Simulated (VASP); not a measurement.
Here is a VASP 6.6.1 calculation.

Contents of INCAR:

```
PREC = Accurate ; ENCUT = 520
EDIFF = 1E-6 ; ISMEAR = 0
SIGMA = 0.1 ; LREAL = False
LASPH = True ; NELM = 60
ALGO = Normal ; ISIF = 2
LWAVE = False ; LCHARG = True
GGA = PE ; LELF = True
LVHAR = True ; NBANDS = 49
```

Contents of KPOINTS:

```
regular mesh
0
Gamma
  12 12 4
```

POSCAR

```
Cu4Bi2S
1.0
    4.0445001388      0.0000000000      0.0000000000
   -2.0222500694      3.5026398658      0.0000000000
    0.0000000000      0.0000000000      8.9060631844
Cu Bi S
4 2 1
Direct
    0.3333333333      0.6666666667      0.9553605542
    0.6666666667      0.3333333333      0.0446394458
    0.0000000000      0.0000000000      0.1319063061
    0.0000000000      0.0000000000      0.8680936939
    0.3333333333      0.6666666667      0.2902906013
    0.6666666667      0.3333333333      0.7097093987
    0.0000000000      0.0000000000      0.5000000000
```

Potentials or basis: VASP PAW PBE potentials, release 64 (Cu, Bi_d, S).

Launch:

```console
$ cat potpaw_PBE.64/Cu/POTCAR potpaw_PBE.64/Bi_d/POTCAR potpaw_PBE.64/S/POTCAR > POTCAR
$ mpirun -np 1 vasp_std > vasp.out
```

(1) Estimate the largest force.

(2) What does it give for the band gap on the k mesh?

(3) Predict the pressure.

## Answers

(1) 0.017 eV/Å.

(2) zero (bands 40 and 41 overlap by 2.24 eV).

(3) 5.7 GPa.

Caveat: the cell stands under pressure; spin-orbit coupling is left out, which moves the levels of the heavy elements.

Cost: the PBE single point behind this (7 atoms in its input) took 8.3 min (wall time) on one MPI rank of virtual AMD Turin. The host was shared with other jobs.
